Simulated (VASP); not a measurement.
# BeTe in VASP: notebook

BeTe is run at these levels: PBE; tasks: single point, relaxation of cell and atoms.

Everything below comes from runs of VASP 6.6.1. Logs are shortened: lines on timing, memory, paths and dates and some standing lists are left out, and cuts for length are marked.

## Step 1: The cell of the first run

The structure is cubic, space group F-43m (No. 216). The conventional cell has a = 5.663 Å, b = 5.663 Å, c = 5.663 Å, α = 90.00°, β = 90.00°, γ = 90.00°. Within 3.2 Å of Be (site symmetry -43m) lie 4 Te at 2.45 Å. Within 3.2 Å of Te (site symmetry -43m) lie 4 Be at 2.45 Å.

## Step 2: Single point, PBE

Input file INCAR:

```
PREC = Accurate
ENCUT = 520
EDIFF = 1E-6
ISMEAR = 0
SIGMA = 0.02
LREAL = False
LASPH = True
NELM = 100
ALGO = Normal
ISIF = 2
LWAVE = False
LCHARG = False
GGA = PE
NBANDS = 11
```

Input file KPOINTS:

```
regular mesh
0
Gamma
  8 8 8
```

Input file POSCAR:

```
BeTe
1.0
    0.0000000000      2.8313134292      2.8313134292
    2.8313134292      0.0000000000      2.8313134292
    2.8313134292      2.8313134292      0.0000000000
Be Te
1 1
Direct
    0.7500000000      0.7500000000      0.7500000000
    0.0000000000      0.0000000000      0.0000000000
```

Potentials or basis: VASP PAW PBE potentials, release 64 (Be, Te).

Launch:

```bash
$ cat potpaw_PBE.64/Be/POTCAR potpaw_PBE.64/Te/POTCAR > POTCAR
$ mpirun -np 1 vasp_std > vasp.out
```

OUTCAR:

```text
PREC = Accurate
   ENCUT = 520
   EDIFF = 1E-6
   ISMEAR = 0
   LREAL = False
   LASPH = True
   NELM = 100
   ISIF = 2
   GGA = PE

 ion  position               nearest neighbor table
   1  0.750  0.750  0.750-   2 2.45   2 2.45   2 2.45   2 2.45
   2  0.000  0.000  0.000-   1 2.45   1 2.45   1 2.45   1 2.45

  LATTYP: Found a face centered cubic cell.
 ALAT       =     5.6626268584

  Lattice vectors:

 A1 = (   0.0000000000,   2.8313134292,   2.8313134292)
 A2 = (   2.8313134292,   0.0000000000,   2.8313134292)
 A3 = (   2.8313134292,   2.8313134292,   0.0000000000)

Analysis of symmetry for initial positions (statically):
=====================================================================
 Subroutine PRICEL returns:
 Original cell was already a primitive cell.

 Routine SETGRP: Setting up the symmetry group for a
 face centered cubic supercell.

 Subroutine GETGRP returns: Found 24 space group operations
 (whereof 24 operations were pure point group operations)
 out of a pool of 48 trial point group operations.

The static configuration has the point symmetry T_d .

Analysis of symmetry for dynamics (positions and initial velocities):
=====================================================================
 Subroutine PRICEL returns:
 Original cell was already a primitive cell.

 Routine SETGRP: Setting up the symmetry group for a
 face centered cubic supercell.

 Subroutine GETGRP returns: Found 24 space group operations
 (whereof 24 operations were pure point group operations)
 out of a pool of 48 trial point group operations.

The dynamic configuration has the point symmetry T_d .

 Subroutine INISYM returns: Found 24 space group operations
 (whereof 24 operations are pure point group operations),
 and found     1 'primitive' translations

----------------------------------------------------------------------------------------

                                     Primitive cell

  volume of cell :      45.3935

  direct lattice vectors                    reciprocal lattice vectors
     0.000000000  2.831313429  2.831313429    -0.176596485  0.176596485  0.176596485
     2.831313429  0.000000000  2.831313429     0.176596485 -0.176596485  0.176596485
     2.831313429  2.831313429  0.000000000     0.176596485  0.176596485 -0.176596485

  length of vectors
     4.004081851  4.004081851  4.004081851     0.305874085  0.305874085  0.305874085

  position of ions in fractional coordinates (direct lattice)
     0.750000000  0.750000000  0.750000000
     0.000000000  0.000000000  0.000000000

  ion indices of the primitive-cell ions
   primitive index   ion index
                 1           1
                 2           2

----------------------------------------------------------------------------------------

 KPOINTS: regular mesh

Automatic generation of k-mesh.
 Grid dimensions read from file:
 generate k-points for:    8    8    8

 Generating k-lattice:

  Cartesian coordinates                     Fractional coordinates (reciprocal lattice)
    -0.022074561  0.022074561  0.022074561     0.125000000  0.000000000  0.000000000
     0.022074561 -0.022074561  0.022074561     0.000000000  0.125000000  0.000000000
     0.022074561  0.022074561 -0.022074561     0.000000000  0.000000000  0.125000000

  Length of vectors
     0.038234261  0.038234261  0.038234261

  Shift w.r.t. Gamma in fractional coordinates (k-lattice)
     0.000000000  0.000000000  0.000000000

 Subroutine IBZKPT returns following result:
 ===========================================

 Found     29 irreducible k-points:

 Following reciprocal coordinates:
            Coordinates               Weight
  0.000000  0.000000  0.000000      1.000000
  0.125000  0.000000  0.000000      8.000000
  0.250000  0.000000  0.000000      8.000000
  0.375000  0.000000  0.000000      8.000000
  0.500000  0.000000  0.000000      4.000000
  0.125000  0.125000  0.000000      6.000000
[... 16 lines left out ...]
  0.500000  0.250000  0.125000     48.000000
 -0.375000  0.250000  0.125000     24.000000
 [... further k-points ...]
   k-points           NKPTS =     29   k-points in BZ     NKDIM =     29   number of bands    NBANDS=     11
   number of dos      NEDOS =    301   number of ions     NIONS =      2
   total plane-waves  NPLWV =  27000
   dimension x,y,z NGX =    30 NGY =   30 NGZ =   30
   dimension x,y,z NGXF=    60 NGYF=   60 NGZF=   60
   ions per type =               1   1
   NGX,Y,Z   is equivalent  to a cutoff of  12.46, 12.46, 12.46 a.u.
   NGXF,Y,Z  is equivalent  to a cutoff of  24.91, 24.91, 24.91 a.u.
 SYSTEM =  unknown system
   PREC   = accura    normal or accurate (medium, high low for compatibility)
   ISTART =      0    job   : 0-new  1-cont  2-samecut
   ICHARG =      2    charge: 1-file 2-atom 10-const
   ISPIN  =      1    spin polarized calculation?
   LNONCOLLINEAR =      F non collinear calculations
   LSORBIT =      F    spin-orbit coupling
   LASPH  =      T    aspherical Exc in radial PAW
   ENCUT  =  520.0 eV  38.22 Ry    6.18 a.u.   7.44  7.44  7.44*2*pi/ulx,y,z
   NELM   =    100;   NELMIN=  2; NELMDL= -5     # of ELM steps
   EDIFF  = 0.1E-05   stopping-criterion for ELM
   LREAL  =      F    real-space projection
   EDIFFG = 0.1E-04   stopping-criterion for IOM
   NSW    =      0    number of steps for IOM
   IBRION =     -1    ionic relax: 0-MD 1-quasi-New 2-CG
   NFREE  =      0    steps in history (QN), initial steepest desc. (CG)
   ISIF   =      2    stress and relaxation
   ISYM   =      2    0-nonsym 1-usesym 2-fastsym
   POTIM  = 0.5000    time-step for ionic-motion
   TEBEG  =    0.0;   TEEND  =   0.0 temperature during run
   PSTRESS=    0.0 pullay stress
   NELECT =       8.0000    total number of electrons
   NUPDOWN=      -1.0000    fix difference up-down
   EMIN   =  10.00;   EMAX   =-10.00  energy-range for DOS
   EFERMI =   0.00;   METHOD = LEGACY
   ISMEAR =     0;   SIGMA  =   0.02  broadening in eV -4-tet -1-fermi 0-gaus
   EFERMI_NEDOS =   21; number of points for ismear=-14 and -15
   IALGO  =     38    algorithm
   IMIX   =      4    mixing-type and parameters
     AMIX     =   0.40;   BMIX     =  1.00
     AMIX_MAG =   1.60;   BMIX_MAG =  1.00
  volume/ion in A,a.u.               =      22.70       153.17
  Fermi-wavevector in a.u.,A,eV,Ry     =   0.917854  1.734492 11.462306  0.842456
  Thomas-Fermi vector in A             =   2.042870
   LORBIT       =      0    0 simple, 1 ext, 2 COOP (PROOUT), +10 PAW based schemes
   GGA     = PE    functional components
   LHFCALC =     F    Hartree Fock is set to
   AEXX    =    0.0000 exact exchange contribution
   IVDW    =     0    specifies the selected vdW correction
   LEPSILON=     F    determine dielectric tensor
   LRPA    =     F    only Hartree local field effects (RPA)
 non-spin polarized calculation
 Gauss-broadening in eV      SIGMA  =   0.02
  energy-cutoff  :      520.00
  volume of cell :       45.39
 maximum number of plane-waves:      1243
 NGX is ok and might be reduce to    30
   NGX = 15   NGY = 15   NGZ = 15

 number of electron       8.0000000 magnetization

 Free energy of the ion-electron system (eV)
  ---------------------------------------------------
  ext. energy  EPLUGINS =         0.00000000
  ---------------------------------------------------
  free energy    TOTEN  =        -7.62443541 eV

  energy without entropy =       -7.62443541  energy(sigma->0) =       -7.62443541

 E-fermi :   5.0374     XC(G=0):  -8.9915

 val. band max:        4.9155133143   @ k =   0.0000   0.0000   0.0000
 cond. band min:       6.9285833853   @ k =   0.5000   0.5000   0.0000
 fundamental gap:      2.0130700710
 Fermi energy:         5.0373572551

 k-point     1 :       0.0000    0.0000    0.0000
  band No.  band energies     occupation
      1      -7.2753      2.00000
      2       4.9155      2.00000
      3       4.9155      2.00000
      4       4.9155      2.00000
      5       8.5385      0.00000
      6       8.5385      0.00000
      7       8.5385      0.00000
      8       8.6186      0.00000
      9      13.2078      0.00000
     10      15.1262      0.00000
     11      15.1262      0.00000

 k-point     2 :       0.1250    0.0000    0.0000
  band No.  band energies     occupation
      1      -7.1312      2.00000
      2       3.6218      2.00000
      3       4.6872      2.00000
      4       4.6872      2.00000
      5       8.4250      0.00000
      6       8.8739      0.00000
      7       8.8739      0.00000
      8       9.9307      0.00000
      9      13.6335      0.00000
     10      14.2184      0.00000
     11      14.2184      0.00000

 k-point     3 :       0.2500    0.0000    0.0000
  band No.  band energies     occupation
      1      -6.7343      2.00000
      2       1.6519      2.00000
      3       4.2592      2.00000
      4       4.2592      2.00000
      5       8.1929      0.00000
      6       9.3974      0.00000
      7       9.3974      0.00000
      8      11.8622      0.00000
      9      13.9426      0.00000
     10      13.9426      0.00000
     11      13.9492      0.00000

 k-point     4 :       0.3750    0.0000    0.0000
  band No.  band energies     occupation
      1      -6.2318      2.00000
      2       0.0998      2.00000
      3       3.9288      2.00000
      4       3.9288      2.00000
      5       8.0124      0.00000
      6       9.5380      0.00000
      7       9.5380      0.00000
      8      12.7584      0.00000
      9      14.6027      0.00000
     10      14.9629      0.00000
     11      14.9629      0.00000
[... 239 lines left out ...]
 k-point    22 :       0.3750    0.2500    0.1250
  band No.  band energies     occupation
      1      -6.4067      2.00000
      2       1.3972      2.00000
      3       2.7190      2.00000
      4       3.7181      2.00000
      5       8.5160      0.00000
      6       9.7079      0.00000
      7      10.3167      0.00000
      8      11.1593      0.00000
      9      13.9123      0.00000
     10      15.4341      0.00000
     11      15.9703      0.00000

 k-point    23 :       0.5000    0.2500    0.1250
  band No.  band energies     occupation
      1      -5.9615      2.00000
      2       0.3698      2.00000
      3       2.1880      2.00000
      4       3.2743      2.00000
      5       8.9477      0.00000
      6       9.5853      0.00000
      7      10.8053      0.00000
      8      11.7914      0.00000
      9      14.7180      0.00000
     10      15.1766      0.00000
     11      17.0949      0.00000

 k-point    24 :      -0.3750    0.2500    0.1250
  band No.  band energies     occupation
      1      -5.7383      2.00000
      2      -0.1102      2.00000
      3       2.0778      2.00000
      4       3.0574      2.00000
      5       9.0987      0.00000
      6       9.3057      0.00000
      7      11.5313      0.00000
      8      12.6137      0.00000
      9      13.3915      0.00000
     10      16.4352      0.00000
     11      16.7734      0.00000

 [... further k-points ...]

------------------------ aborting loop because EDIFF is reached ----------------------------------------

  FORCE on cell =-STRESS in cart. coord.  units (eV):
  Direction    XX          YY          ZZ          XY          YZ          ZX
  --------------------------------------------------------------------------------------
  -------------------------------------------------------------------------------------
  Total        0.0490766      0.0490766      0.0490766     -0.0000000     -0.0000000      0.0000000
  in kB        1.7321731      1.7321731      1.7321731     -0.0000000     -0.0000000      0.0000000
  external PRESSURE =       1.7321731 kB  Pullay stress =       0.0000000 kB

 VOLUME and BASIS-vectors are now :
 -----------------------------------------------------------------------------
  energy-cutoff  :      520.00
  volume of cell :       45.39
      direct lattice vectors                 reciprocal lattice vectors
     0.000000000  2.831313429  2.831313429    -0.176596485  0.176596485  0.176596485
     2.831313429  0.000000000  2.831313429     0.176596485 -0.176596485  0.176596485
     2.831313429  2.831313429  0.000000000     0.176596485  0.176596485 -0.176596485

 POSITION                                       TOTAL-FORCE (eV/Angst)
 -----------------------------------------------------------------------------------
      4.24697      4.24697      4.24697        -0.000000     -0.000000     -0.000000
      0.00000      0.00000      0.00000         0.000000      0.000000      0.000000
 -----------------------------------------------------------------------------------
    total drift:                                0.000000      0.000000      0.000000

  FREE ENERGIE OF THE ION-ELECTRON SYSTEM (eV)
  ---------------------------------------------------
  free  energy   TOTEN  =        -7.6244354058 eV

  energy  without entropy=       -7.6244354058  energy(sigma->0) =       -7.62443541
```

Wall time 7.4 s (1 thread of Intel Xeon 6975P-C (Granite Rapids), shared host); peak memory 0.17 GiB.

What came out:

| Quantity | Value |
| --- | --- |
| Free energy | -7.6244 eV |
| Pressure | 0.2 GPa |
| Band gap on the k mesh | 2.01 eV, indirect (least direct gap 3.62 eV) |

Levels at points of the mesh, in eV from the valence-band top:
```tsv
k point	band 1	band 2	band 3	band 4	band 5	band 6	band 7	band 8
(0.00, 0.00, 0.00)	-12.19	0.00	0.00	0.00	3.62	3.62	3.62	3.70
(0.50, 0.00, 0.00)	-10.89	-5.44	-1.11	-1.11	3.03	4.60	4.60	7.82
(0.50, 0.50, 0.00)	-10.41	-5.03	-2.58	-2.58	2.01	2.69	9.60	9.60
```

Caveat: spin-orbit coupling is left out, which moves the levels of the heavy elements. Expect the measured gap to be larger: semilocal functionals such as PBE lack the derivative discontinuity.

## Step 3: Single point, PBE

This run uses another cell than the first one, of 22.75 Å³/atom, 1.002 times its volume.

Input file INCAR:

```
PREC = Accurate ; ENCUT = 520
EDIFF = 1E-7 ; ISMEAR = 0
SIGMA = 0.1 ; LREAL = F
LASPH = T ; NELM = 100
ALGO = Normal ; ISIF = 2
LWAVE = F ; LCHARG = T
GGA = PE ; LELF = T
LVHAR = T ; NBANDS = 11
```

Input file KPOINTS:

```
regular mesh
0
Gamma
  6 6 6
```

Input file POSCAR:

```
BeTe
1.0
    3.4700313041     -2.0030399583     -0.1041007154
    3.4700313041      2.0030399583     -0.1041007154
   -2.2160613343      0.0000000000      3.3399176166
Be Te
1 1
Direct
    0.0002298511      0.0002298511      0.9999668763
    0.7497701489      0.7497701489      0.2500331237
```

Potentials or basis: VASP PAW PBE potentials, release 64 (Be, Te).

Launch:

```bash
$ cat potpaw_PBE.64/Be/POTCAR potpaw_PBE.64/Te/POTCAR > POTCAR
$ mpirun -np 1 vasp_std > vasp.out
```

Run time: 16 s. Hardware: 1 thread of Intel Xeon 6975P-C (Granite Rapids), shared host; peak memory 0.18 GiB.

The run converged. Its results:

```
Free energy            : -7.6189 eV
Pressure               : 0.1 GPa
Largest force          : 0.024 eV/Å
Band gap on the k mesh : 2.01 eV, indirect (least direct gap 3.60 eV)
```

Forces on the atoms (eV/Å):
```
Be  -0.024  0.000  0.002
Te   0.024  0.000 -0.002
```

Stress tensor (GPa, compression positive):
```
0.00 0.00 0.05
0.00 0.14 0.00
0.05 0.00 0.07
```

Levels at points of the mesh, in eV from the valence-band top:
```csv
k point,band 2,band 3,band 4,band 5,band 6,band 7
"(0.00, 0.00, 0.00)",-0.02,-0.01,0.00,3.60,3.62,3.62
"(0.50, 0.00, 0.00)",-5.43,-1.12,-1.10,3.01,4.57,4.60
"(0.50, 0.50, 0.00)",-5.03,-2.59,-2.58,2.01,2.68,9.57
"(0.00, 0.00, 0.50)",-5.43,-1.12,-1.10,3.02,4.57,4.60
"(0.50, 0.00, 0.50)",-5.03,-2.59,-2.59,2.01,2.68,9.57
"(0.50, 0.50, 0.50)",-5.43,-1.11,-1.11,3.02,4.58,4.59
```

Caveat: spin-orbit coupling is left out, which moves the levels of the heavy elements.

(Part 1 of 2 ends here.)
